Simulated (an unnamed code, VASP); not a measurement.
Ag: VASP beside the unnamed code

```
CELL_PARAMETERS angstrom
3.78167 0.00000 0.00000
-1.89084 3.27502 0.00000
0.00000 0.00000 4.29043
ATOMIC_POSITIONS crystal
Ag 0.22540 0.00000 0.33333
Ag 0.00000 0.22540 0.66667
Ag 0.77460 0.77460 0.00000
```

Alike in both runs: task single point; functional PBEsol; k mesh 6 × 6 × 4; occupations gaussian, width 0.1 eV; no spin polarisation.

```csv
,VASP,unnamed code
version,VASP 6.6.1,unnamed code
potentials or method,"VASP PAW PBE potentials, release 64 (Ag_sv_GW)","scalar-relativistic, plane waves, PAW"
plane-wave cutoff (eV),630,420
valence electrons in the cell,57,57
```

|  | VASP | unnamed code | unnamed code less VASP |
| --- | --- | --- | --- |
| gap on the k mesh at the Fermi level (eV) | none | none | - |
| rms of the force components (eV/Å) | 9.171 | 9.145 | -0.0260 |

VASP's potentials were made for PBE, not for PBEsol. Atom by atom the forces differ by 0.026 eV/Å (rms over components). A gap of «none» marks a metal or a gap that the smearing closes.

The k mesh is coarse, so the values compare programs but aren't converged.
